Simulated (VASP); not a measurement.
TePb, 2 atoms in the cell. The structure is cubic, space group Fm-3m (No. 225). The conventional cell has a = 6.571 Å, b = 6.571 Å, c = 6.571 Å, α = 90.00°, β = 90.00°, γ = 90.00°. Te (site symmetry m-3m) has 6 Pb at 3.29 Å within 4.3 Å. Within 4.3 Å of Pb (site symmetry m-3m) lie 6 Te at 3.29 Å. 

| Item | Value |
| --- | --- |
| Program | VASP 6.6.1 |
| Task | elastic constants |
| Functional | PBE |
| Potentials or basis | VASP PAW PBE potentials, release 64 (Te, Pb_d) |
| Cutoff | 500 eV |
| k mesh | 8 × 8 × 8 |
| Occupations | gaussian, width 0.01 eV |
| Spin | no spin polarisation |
| Dipole correction | no |
| Ions in elastic constants | relaxed |
| Further INCAR settings | ALGO = Normal; EDIFF = 1e-08; NBANDS = 17; IBRION = 6; POTIM = 0.015; NSW = 1; ISIF = 3 |

Potentials or basis: VASP PAW PBE potentials, release 64 (Te, Pb_d).

Command:

```sh
$ cat potpaw_PBE.64/Te/POTCAR potpaw_PBE.64/Pb_d/POTCAR > POTCAR
$ mpirun -np 1 vasp_std > vasp.out
```

Hardware: 1 thread of Oxide Virtual Turin-like Processor, with other jobs on the host.

Problem. Estimate the wall time of this run.

Solution. Wall time 34 min on 1 thread of Oxide Virtual Turin-like Processor, on a shared host, peak memory 0.38 GiB. Counts: scf iterations 176, k points 29.
